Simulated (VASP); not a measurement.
Set up this calculation in VASP 6.6.1, as the native input.

```
Task                   : single point
Functional             : BLYP
Potentials or basis    : VASP PAW PBE potentials, release 64 (Fe)
Cutoff                 : 520 eV
k mesh                 : 6 × 6 × 6
Occupations            : fermi-dirac, width 0.1 eV
Spin                   : no spin polarisation
Dipole correction      : no
Further INCAR settings : ALGO = Normal; EDIFF = 1e-07; NBANDS = 42
```

The structure of Fe lies in POSCAR:

```
Fe
1.0
    4.4376209465      0.0000000000      0.0000000000
    0.0000000000      4.4376209465      0.0000000000
    0.0000000000      0.0000000000      4.4376209465
Fe
8
Direct
    0.0000000000      1.0000000000      0.0000000000
    0.5000000000      0.5000000000      0.5000000000
    0.2500000000      1.0000000000      0.5000000000
    0.7500000000      0.0000000000      0.5000000000
    0.5000000000      0.2500000000      1.0000000000
    0.5000000000      0.7500000000      0.0000000000
    1.0000000000      0.5000000000      0.2500000000
    1.0000000000      0.5000000000      0.7500000000
```

These files were run (other wordings do the same):

INCAR

```
AGGAC    = 1.0          
AGGAX    = 1.0          
ALDAC    = 0.0          
ALDAX    = 1.0          
ALGO     = Normal         # electronic algorithm
EDIFF    = 1E-7           # SCF threshold, eV
ENCUT    = 520            # plane-wave cutoff, eV
GGA      = B5             # functional
ISIF     = 2              # what is computed and relaxed
ISMEAR   = -1             # smearing method
LASPH    = True           # aspherical terms in the spheres
LCHARG   = False          # write CHGCAR
LREAL    = False          # projectors in reciprocal space
LWAVE    = False          # write WAVECAR
NBANDS   = 42             # bands
NELM     = 80             # most SCF steps
PREC     = Accurate       # precision mode
SIGMA    = 0.1            # smearing width, eV
```

KPOINTS

```
k-points
0
Gamma
  6 6 6
```

Potentials or basis: VASP PAW PBE potentials, release 64 (Fe).

Run with:

```sh
$ cat potpaw_PBE.64/Fe/POTCAR > POTCAR
$ mpirun -np 1 vasp_std > vasp.out
```

It gave:

* Pressure: 0.0 GPa
* Band gap on the k mesh: zero (bands 32 and 33 overlap by 0.50 eV)

Caveat: the PAW data sets were made with another functional, which shifts forces and pressure a little; the run has no spin polarisation.

Wall time 2.1 min on 1 thread of Intel(R) Xeon(R) Platinum 8488C (Sapphire Rapids) (shared host), peak memory 0.21 GiB.
